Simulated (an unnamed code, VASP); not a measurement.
## SiNi: VASP beside the unnamed code

INCAR

```
SYSTEM = SiNi
ALGO = Fast
EDIFF = 1E-6
ENCUT = 520
GGA = PE
ISIF = 2
ISMEAR = 0
LASPH = .TRUE.
LCHARG = .FALSE.
LREAL = Auto
LWAVE = .FALSE.
NBANDS = 70
NELM = 60
PREC = Accurate
SIGMA = 0.15
```

Contents of KPOINTS:

```
k-points
0
G
  8 11 4
  0 0 0
```

The input POSCAR:

```
SiNi
1.0
   -5.1540864066      0.0000000000      0.0000000000
    0.0000000000     -3.3754900003      0.0000000000
    0.0000000000      0.0000000000     12.2394279321
Si Ni
8 8
Direct
    0.6787529608      0.2500000000      0.4977527583
    0.6787529608      0.2500000000      0.0386043408
    0.8212470392      0.7500000000      0.7273269670
    0.8212470392      0.7500000000      0.2681785495
    0.1787529608      0.2500000000      0.6501182854
    0.1787529608      0.2500000000      0.1909698680
    0.3212470392      0.7500000000      0.8796924942
    0.3212470392      0.7500000000      0.4205440767
    0.9917824239      0.7500000000      0.5456918948
    0.9917824239      0.7500000000      0.0865434773
    0.5082175761      0.2500000000      0.7752661035
    0.5082175761      0.2500000000      0.3161176860
    0.4917824239      0.7500000000      0.6021791490
    0.4917824239      0.7500000000      0.1430307315
    0.0082175761      0.2500000000      0.8317533577
    0.0082175761      0.2500000000      0.3726049402
```

Input for the unnamed code:

```yaml
crystal:
  lattice:
    - [-5.1540864066, 0.0, 0.0]
    - [0.0, -3.3754900003, 0.0]
    - [0.0, 0.0, 12.2394279321]
  atoms:
    - { symbol: Si, position: [0.6787529608, 0.25, 0.4977527583] }
    - { symbol: Si, position: [0.6787529608, 0.25, 0.0386043408] }
    - { symbol: Si, position: [0.8212470392, 0.75, 0.727326967] }
    - { symbol: Si, position: [0.8212470392, 0.75, 0.2681785495] }
    - { symbol: Si, position: [0.1787529608, 0.25, 0.6501182854] }
    - { symbol: Si, position: [0.1787529608, 0.25, 0.190969868] }
    - { symbol: Si, position: [0.3212470392, 0.75, 0.8796924942] }
    - { symbol: Si, position: [0.3212470392, 0.75, 0.4205440767] }
    - { symbol: Ni, position: [0.9917824239, 0.75, 0.5456918948] }
    - { symbol: Ni, position: [0.9917824239, 0.75, 0.0865434773] }
    - { symbol: Ni, position: [0.5082175761, 0.25, 0.7752661035] }
    - { symbol: Ni, position: [0.5082175761, 0.25, 0.316117686] }
    - { symbol: Ni, position: [0.4917824239, 0.75, 0.602179149] }
    - { symbol: Ni, position: [0.4917824239, 0.75, 0.1430307315] }
    - { symbol: Ni, position: [0.0082175761, 0.25, 0.8317533577] }
    - { symbol: Ni, position: [0.0082175761, 0.25, 0.3726049402] }
basis:
  ecutwfc: 420
kpoints:
  mp_grid: { grid: [8, 11, 4] }
hamiltonian:
  xc: pbe
scf:
  occupations: { method: gaussian, width: 0.15 }
output:
  forces: true
  stress: true
  eigenvalues: true
  write_density: true
  write_potential: true
  elf: true
  volumetric_format: npy
```

Alike in both runs: task single point; functional PBE; k mesh 8 × 11 × 4; occupations gaussian, width 0.15 eV; no spin polarisation.

|  | VASP | unnamed code |
| --- | --- | --- |
| version | VASP 6.6.1 | unnamed code |
| potentials or method | VASP PAW PBE potentials, release 64 (Si, Ni) | scalar-relativistic, plane waves, PAW |
| plane-wave cutoff (eV) | 520 | 420 |
| valence electrons in the cell | 112 | 176 |

The unnamed code gave:

```
gap on the k mesh at the Fermi level (eV)                     : none
pressure (GPa)                                                : -4.5
traceless stress, the component that is largest in VASP (GPa) : -3.01
rms of the force components (eV/Å)                            : 0.236
```

Q: Estimate VASP's values.

A: gap on the k mesh at the Fermi level (eV): none; pressure (GPa): -4.3; traceless stress, the component that is largest in VASP (GPa): -2.95; rms of the force components (eV/Å): 0.235.

Atom by atom the forces differ by 0.006 eV/Å (rms over components). A gap of «none» marks a metal or a gap that the smearing closes. The functional is the same, so the differences come from potentials, cutoffs and numerics. VASP's potentials hold 112 valence electrons a cell and the unnamed code's 176, so a difference there can come from the potentials and not from the codes.

Time and hardware:

- unnamed code: 108 s of wall time on 2 threads of an Arm Neoverse V2, started by `dft run input.yaml --threads 2 --pin off --max-ram 5120MiB --backend cpu --events-out ev --progress --plain --runs-dir out`.

Each run was timed once on a shared host, so it is rough. A time includes anything else that the run computed. The unnamed code was a development build. These times show the scale of the cost.
